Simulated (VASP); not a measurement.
GaBSb2: single point with PBE

GaBSb2:

```
CELL_PARAMETERS angstrom
2.01052 1.16078 6.66085
-2.01052 1.16078 6.66085
0.00000 -2.32155 6.66085
ATOMIC_POSITIONS crystal
B 0.99903 0.99903 0.99903
Ga 0.49892 0.49892 0.49892
Sb 0.36736 0.36736 0.36736
Sb 0.88469 0.88469 0.88469
```

```yaml
Program: VASP 6.6.1
Task: single point
Functional: PBE
Potentials_or_basis: VASP PAW PBE potentials, release 64 (B, Ga_d, Sb)
Cutoff: 500 eV
k_mesh: 3 × 3 × 3
Occupations: fermi-dirac, width 0.02 eV
Spin: no spin polarisation
Dipole_correction: no
Further_INCAR_settings: ALGO = Normal; EDIFF = 1e-06; NBANDS = 21
```

```json
{"Pressure": "2.9 GPa", "Largest force": "0.447 eV/Å", "Band gap on the k mesh": "zero (filled and empty bands touch)"}
```

Forces in eV/Å, atoms in the order of the input:
```
B    0.000  0.000  0.113
Ga   0.000  0.000 -0.271
Sb   0.000  0.000 -0.290
Sb   0.000  0.000  0.447
```

Stress tensor (GPa, compression positive):
```
4.15 0.00 0.00
0.00 4.15 0.00
0.00 0.00 0.34
```

Levels at points of the mesh, in eV from the Fermi level:
| k point | band 10 | band 11 | band 12 | band 13 | band 14 | band 15 | band 16 | band 17 |
| --- | --- | --- | --- | --- | --- | --- | --- | --- |
| (0.00, 0.00, 0.00) | -1.97 | -0.59 | -0.17 | 0.01 | 0.01 | 1.17 | 2.14 | 2.14 |

Run time: 52 s on 1 thread of Intel(R) Xeon(R) Platinum 8488C (Sapphire Rapids) (shared host), peak memory 0.37 GiB.

Caveat: the k points lie up to 0.61 Å⁻¹ apart; semilocal functionals underestimate gaps, so a narrow gap can read as zero; spin-orbit coupling is left out, which moves the levels of the heavy elements.
